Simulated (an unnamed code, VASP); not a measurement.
# Li: VASP beside the unnamed code

```xyz
2
Lattice="3.1110 0.0000 0.0000 -1.5555 2.6942 0.0000 0.0000 0.0000 5.0930" Properties=species:S:1:pos:R:3 pbc="T T T"
Li    0.0000    1.7961    1.2732
Li    1.5555    0.8981    3.8197
```

Alike in both runs: task relaxation of cell and atoms; functional BLYP; dispersion D3(BJ); k mesh 9 × 9 × 5; occupations methfessel-paxton of order 1, width 0.1 eV; no spin polarisation.

|  | VASP | unnamed code |
| --- | --- | --- |
| version | VASP 6.6.1 | unnamed code |
| potentials or method | VASP PAW PBE potentials, release 64 (Li_sv), cutoff 600 eV | plane waves, PAW |
| valence electrons in the cell | 6 | 6 |

|  | VASP | unnamed code | unnamed code less VASP |
| --- | --- | --- | --- |
| relaxed volume (Å³/atom) | 15.57 | 15.61 | +0.040 |
| relaxed cell length with the largest relative difference (Å) | 4.708 | 4.714 | +0.0063 |

VASP's potentials were made for PBE, not for BLYP.

Noted on VASP's run: the cutoff is short for stress, so the pressure is rough; the volume moved by over 15 %.
